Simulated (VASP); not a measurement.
# W (I4/mmm) in VASP: a series of runs, part 2 of 2

VASP 6.6.1. Earlier steps stand in the parts before.

### Step 3. Single point, LDA (equal xx and yy strain of +2 %)

File INCAR:

```
ALGO = Normal
EDIFF = 1E-6
ENCUT = 500
GGA_COMPAT = F
ISIF = 2
ISMEAR = -1
LASPH = T
LCHARG = T
LELF = T
LREAL = F
LVHAR = T
LWAVE = F
NBANDS = 13
NELM = 120
PREC = Accurate
SIGMA = 0.05
```

File KPOINTS:

```
k-points
0
Gamma
  14 14 14
```

File POSCAR:

```
W
1.0
    0.0000000000      2.0706000000      2.0300000000
    2.0706000000      0.0000000000      2.0300000000
    2.0706000000      2.0706000000      0.0000000000
W
1
Direct
    0.0000000000      0.0000000000      0.0000000000
```

Potentials or basis: VASP PAW LDA potentials, release 64 (W_sv).

Started as:

```bash
$ cat potpaw_LDA.64/W_sv/POTCAR > POTCAR
$ mpirun -np 1 vasp_std > vasp.out
```

OUTCAR:

```text
EDIFF = 1E-6
   ENCUT = 500
   ISIF = 2
   ISMEAR = -1
   LASPH = T
   LREAL = F
   NELM = 120
   PREC = Accurate

 ion  position               nearest neighbor table
   1  0.000  0.000  0.000-

  LATTYP: Found a body centered tetragonal cell.
 ALAT       =     2.9282706022
 C/A-ratio  =     1.3864838847

  Lattice vectors:

 A1 = (   0.0000000000,  -2.0706000000,  -2.0300000000)
 A2 = (   0.0000000000,   2.0706000000,  -2.0300000000)
 A3 = (   2.0706000000,   0.0000000000,   2.0300000000)

Analysis of symmetry for initial positions (statically):
=====================================================================
 Subroutine PRICEL returns:
 Original cell was already a primitive cell.

 Routine SETGRP: Setting up the symmetry group for a
 body centered tetragonal supercell.

 Subroutine GETGRP returns: Found 16 space group operations
 (whereof 16 operations were pure point group operations)
 out of a pool of 16 trial point group operations.

The static configuration has the point symmetry D_4h.

Analysis of symmetry for dynamics (positions and initial velocities):
=====================================================================
 Subroutine PRICEL returns:
 Original cell was already a primitive cell.

 Routine SETGRP: Setting up the symmetry group for a
 body centered tetragonal supercell.

 Subroutine GETGRP returns: Found 16 space group operations
 (whereof 16 operations were pure point group operations)
 out of a pool of 16 trial point group operations.

The dynamic configuration has the point symmetry D_4h.

 Subroutine INISYM returns: Found 16 space group operations
 (whereof 16 operations are pure point group operations),
 and found     1 'primitive' translations

----------------------------------------------------------------------------------------

                                     Primitive cell

  volume of cell :      17.4068

  direct lattice vectors                    reciprocal lattice vectors
     0.000000000  2.070600000  2.030000000    -0.241475901  0.241475901  0.246305419
     2.070600000  0.000000000  2.030000000     0.241475901 -0.241475901  0.246305419
     2.070600000  2.070600000  0.000000000     0.241475901  0.241475901 -0.246305419

  length of vectors
     2.899704185  2.899704185  2.928270602     0.421055318  0.421055318  0.421055318

  position of ions in fractional coordinates (direct lattice)
     0.000000000  0.000000000  0.000000000

  ion indices of the primitive-cell ions
   primitive index   ion index
                 1           1

----------------------------------------------------------------------------------------

 KPOINTS: k-points

Automatic generation of k-mesh.
 Grid dimensions read from file:
 generate k-points for:   14   14   14

 Generating k-lattice:

  Cartesian coordinates                     Fractional coordinates (reciprocal lattice)
    -0.017248279  0.017248279  0.017593244     0.071428571 -0.000000000  0.000000000
     0.017248279 -0.017248279  0.017593244    -0.000000000  0.071428571  0.000000000
     0.017248279  0.017248279 -0.017593244     0.000000000  0.000000000  0.071428571

  Length of vectors
     0.030075380  0.030075380  0.030075380

  Shift w.r.t. Gamma in fractional coordinates (k-lattice)
     0.000000000  0.000000000  0.000000000

 Subroutine IBZKPT returns following result:
 ===========================================

 Found    244 irreducible k-points:

 Following reciprocal coordinates:
            Coordinates               Weight
  0.000000  0.000000  0.000000      1.000000
  0.071429  0.000000  0.000000      8.000000
  0.142857  0.000000  0.000000      8.000000
  0.214286  0.000000  0.000000      8.000000
  0.285714  0.000000  0.000000      8.000000
  0.357143  0.000000  0.000000      8.000000
[... 16 lines left out ...]
  0.214286  0.142857  0.000000      8.000000
  0.285714  0.142857  0.000000      8.000000
 [... further k-points ...]
   k-points           NKPTS =    244   k-points in BZ     NKDIM =    244   number of bands    NBANDS=     13
   number of dos      NEDOS =    301   number of ions     NIONS =      1
   total plane-waves  NPLWV =  13824
   dimension x,y,z NGX =    24 NGY =   24 NGZ =   24
   dimension x,y,z NGXF=    48 NGYF=   48 NGZF=   48
   ions per type =               1
   NGX,Y,Z   is equivalent  to a cutoff of  13.76, 13.76, 13.63 a.u.
   NGXF,Y,Z  is equivalent  to a cutoff of  27.52, 27.52, 27.25 a.u.
 SYSTEM =  unknown system
   PREC   = accura    normal or accurate (medium, high low for compatibility)
   ISTART =      0    job   : 0-new  1-cont  2-samecut
   ICHARG =      2    charge: 1-file 2-atom 10-const
   ISPIN  =      1    spin polarized calculation?
   LNONCOLLINEAR =      F non collinear calculations
   LSORBIT =      F    spin-orbit coupling
   LASPH  =      T    aspherical Exc in radial PAW
   ENCUT  =  500.0 eV  36.75 Ry    6.06 a.u.   5.29  5.29  5.34*2*pi/ulx,y,z
   NELM   =    120;   NELMIN=  2; NELMDL= -5     # of ELM steps
   EDIFF  = 0.1E-05   stopping-criterion for ELM
   LREAL  =      F    real-space projection
   EDIFFG = 0.1E-04   stopping-criterion for IOM
   NSW    =      0    number of steps for IOM
   IBRION =     -1    ionic relax: 0-MD 1-quasi-New 2-CG
   NFREE  =      0    steps in history (QN), initial steepest desc. (CG)
   ISIF   =      2    stress and relaxation
   ISYM   =      2    0-nonsym 1-usesym 2-fastsym
   POTIM  = 0.5000    time-step for ionic-motion
   TEBEG  =    0.0;   TEEND  =   0.0 temperature during run
   PSTRESS=    0.0 pullay stress
   NELECT =      14.0000    total number of electrons
   NUPDOWN=      -1.0000    fix difference up-down
   EMIN   =  10.00;   EMAX   =-10.00  energy-range for DOS
   EFERMI =   0.00;   METHOD = LEGACY
   ISMEAR =    -1;   SIGMA  =   0.05  broadening in eV -4-tet -1-fermi 0-gaus
   EFERMI_NEDOS =   21; number of points for ismear=-14 and -15
   IALGO  =     38    algorithm
   IMIX   =      4    mixing-type and parameters
     AMIX     =   0.40;   BMIX     =  1.00
     AMIX_MAG =   1.60;   BMIX_MAG =  1.00
  volume/ion in A,a.u.               =      17.41       117.47
  Fermi-wavevector in a.u.,A,eV,Ry     =   1.522456  2.877024 31.536558  2.317872
  Thomas-Fermi vector in A             =   2.631033
   LORBIT       =      0    0 simple, 1 ext, 2 COOP (PROOUT), +10 PAW based schemes
   GGA     = CA    functional components
   LHFCALC =     F    Hartree Fock is set to
   AEXX    =    0.0000 exact exchange contribution
   IVDW    =     0    specifies the selected vdW correction
   LEPSILON=     F    determine dielectric tensor
   LRPA    =     F    only Hartree local field effects (RPA)
 non-spin polarized calculation
  energy-cutoff  :      500.00
  volume of cell :       17.41
 maximum number of plane-waves:       455
 NGX is ok and might be reduce to    24

 number of electron      13.9999999 magnetization

 Free energy of the ion-electron system (eV)
  ---------------------------------------------------
  ext. energy  EPLUGINS =         0.00000000
  ---------------------------------------------------
  free energy    TOTEN  =       -13.48210106 eV

  energy without entropy =      -13.47116090  energy(sigma->0) =      -13.47663098

 E-fermi :   9.5484     XC(G=0): -13.3022

 val. band max:        9.5471385244   @ k =  -0.2857   0.1429   0.0714
 cond. band min:       9.5599029049   @ k =  -0.3571  -0.0000   0.1429
 fundamental gap:      0.0127643805
 Fermi energy:         9.5484316857

 k-point     1 :       0.0000    0.0000    0.0000
  band No.  band energies     occupation
      1     -63.7861      2.00000
      2     -27.7370      2.00000
      3     -27.7370      2.00000
      4     -27.7189      2.00000
      5       0.9588      2.00000
      6       8.9611      1.99998
      7       8.9611      1.99998
      8       9.1940      1.99833
      9      11.6911      0.00000
     10      12.0380      0.00000
     11      22.3621      0.00000
     12      27.0196      0.00000
     13      27.0196      0.00000
[... 353 lines left out ...]
 k-point    24 :       0.2857    0.1429    0.0000
  band No.  band energies     occupation
      1     -63.7350      2.00000
      2     -28.2178      2.00000
      3     -27.8784      2.00000
      4     -27.8516      2.00000
      5       3.5880      2.00000
      6       7.4767      2.00000
      7       9.3477      1.96454
      8       9.9928      0.00028
      9      11.3665      0.00000
     10      12.7886      0.00000
     11      23.7573      0.00000
     12      26.6706      0.00000
     13      28.5450      0.00000

 [... further k-points ...]

------------------------ aborting loop because EDIFF is reached ----------------------------------------

  FORCE on cell =-STRESS in cart. coord.  units (eV):
  Direction    XX          YY          ZZ          XY          YZ          ZX
  --------------------------------------------------------------------------------------
  -------------------------------------------------------------------------------------
  Total       -2.5363921     -2.5363921     -3.1619338      0.0000000     -0.0000000      0.0000000
  in kB     -233.4578711   -233.4578711   -291.0347836      0.0000000     -0.0000000      0.0000000
  external PRESSURE =    -252.6501753 kB  Pullay stress =       0.0000000 kB

 VOLUME and BASIS-vectors are now :
 -----------------------------------------------------------------------------
  energy-cutoff  :      500.00
  volume of cell :       17.41
      direct lattice vectors                 reciprocal lattice vectors
     0.000000000  2.070600000  2.030000000    -0.241475901  0.241475901  0.246305419
     2.070600000  0.000000000  2.030000000     0.241475901 -0.241475901  0.246305419
     2.070600000  2.070600000  0.000000000     0.241475901  0.241475901 -0.246305419

 POSITION                                       TOTAL-FORCE (eV/Angst)
 -----------------------------------------------------------------------------------
      0.00000      0.00000      0.00000        -0.000000      0.000000      0.000000
 -----------------------------------------------------------------------------------
    total drift:                               -0.000000      0.000000     -0.000000

  FREE ENERGIE OF THE ION-ELECTRON SYSTEM (eV)
  ---------------------------------------------------
  free  energy   TOTEN  =       -13.4821010592 eV

  energy  without entropy=      -13.4711609042  energy(sigma->0) =      -13.47663098
```

It took 26 s on 1 thread of Intel Xeon 8481C, shared host; peak memory 0.17 GiB.

Results:

```yaml
Free_energy: -13.4821 eV
Pressure: -25.3 GPa
Band_gap_on_the_k_mesh: zero (bands 7 and 8 overlap by 3.63 eV)
```

Levels at points of the mesh, in eV from the Fermi level:
| k point | band 3 | band 4 | band 5 | band 6 | band 7 | band 8 | band 9 | band 10 | band 11 | band 12 |
| --- | --- | --- | --- | --- | --- | --- | --- | --- | --- | --- |
| (0.00, 0.00, 0.00) | -37.29 | -37.27 | -8.59 | -0.59 | -0.59 | -0.35 | 2.14 | 2.49 | 12.81 | 17.47 |
| (0.50, 0.00, 0.00) | -37.43 | -37.39 | -5.26 | -0.86 | -0.58 | 0.64 | 4.52 | 4.69 | 9.44 | 12.42 |
| (0.50, 0.50, 0.00) | -37.65 | -37.65 | -5.06 | -4.19 | 3.14 | 4.53 | 5.30 | 5.30 | 11.13 | 11.13 |
| (0.50, 0.00, 0.50) | -37.62 | -37.60 | -5.08 | -4.13 | 2.77 | 4.55 | 5.14 | 5.42 | 11.29 | 11.56 |

Caveat: the cell differs from its parent crystal (equal xx and yy strain of +2 %); the stress differs along the axes, from -29 to -23 GPa; spin-orbit coupling is left out, which moves the levels of the heavy elements.

The gap in the log of VASP goes by the Fermi energy; the results here count the filled bands.